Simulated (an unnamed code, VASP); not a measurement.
# One calculation of Os, two programs

File INCAR:

```
SYSTEM = Os
ALGO = Normal
EDIFF = 1E-8
ENCUT = 520
GGA = PE
ISIF = 2
ISMEAR = -1
LASPH = .True.
LCHARG = .False.
LEFG = .True.
LREAL = .False.
LWAVE = .False.
NBANDS = 15
NELM = 60
PREC = Accurate
SIGMA = 0.05
```

File KPOINTS:

```
k-points
0
Gamma
  15 15 9
  0 0 0
```

The input POSCAR:

```
Os
1.0
    2.7157497583      0.0000000000      0.0000000000
   -1.3578748792      2.3519082811      0.0000000000
    0.0000000000      0.0000000000      4.2907078513
Os
2
Direct
    0.3333333333      0.6666666667      0.2500000000
    0.6666666667      0.3333333333      0.7500000000
```

Input for the unnamed code:

```yaml
crystal:
  lattice:
    - [2.7157497583, 0.0, 0.0]
    - [-1.3578748792, 2.3519082811, 0.0]
    - [0.0, 0.0, 4.2907078513]
  atoms:
    - { symbol: Os, position: [0.3333333333, 0.6666666667, 0.25] }
    - { symbol: Os, position: [0.6666666667, 0.3333333333, 0.75] }
kpoints:
  mp_grid: { grid: [15, 15, 9] }
scf:
  occupations: { method: fermi_dirac, width: 0.05 }
hamiltonian:
  xc: pbe
  pseudopotentials: { kind: paw }
output:
  forces: true
  stress: true
  eigenvalues: true
  efg: { contact_densities: true }
  write_density: true
  write_potential: true
  elf: true
  volumetric_format: npy
```

Change from the starting cell: volume scaled by 0.98, PAW files.

Alike in both runs: task electric field gradients; functional PBE; k mesh 15 × 15 × 9; occupations fermi-dirac, width 0.05 eV; no spin polarisation.

|  | VASP | unnamed code |
| --- | --- | --- |
| version | VASP 6.6.1 | unnamed code |
| potentials or method | VASP PAW PBE potentials, release 64 (Os) | PAW with the unnamed code's default frozen-core files, scalar-relativistic |
| plane-wave cutoff (eV) | 520 | 420 |
| valence electrons in the cell | 16 | 32 |

```tsv
	VASP	unnamed code	unnamed code less VASP
pressure (GPa)	18.2	18.0	-0.23
traceless stress, the component that is largest in VASP (GPa)	0.94	1.03	+0.086
size of Vzz on the site where it differs most (V/Å²)	81.6	60.7	-20.98
```

VASP's potentials hold 16 valence electrons a cell and the unnamed code's 32, so a difference there can come from the potentials and not from the codes.

Spin-orbit coupling is off throughout.

Run times:

|  | unnamed code | VASP |
| --- | --- | --- |
| wall time | 4.7 s | not given |
| run on | 1 thread | 1 core |
| processor | Arm Neoverse V2 | Intel Xeon Platinum 8259CL (Skylake/Cascade Lake) |
| launch command | `dft run input.yaml --threads 1 --pin off --max-ram 3072MiB --backend cpu --events-out ev --progress --plain --runs-dir out` | `mpirun -np 1 vasp_std > vasp.out` |

Each run was timed once on a shared host, so it is rough. A run may also have computed things that aren't shown. The unnamed code was a development build. These times show the scale of the cost.
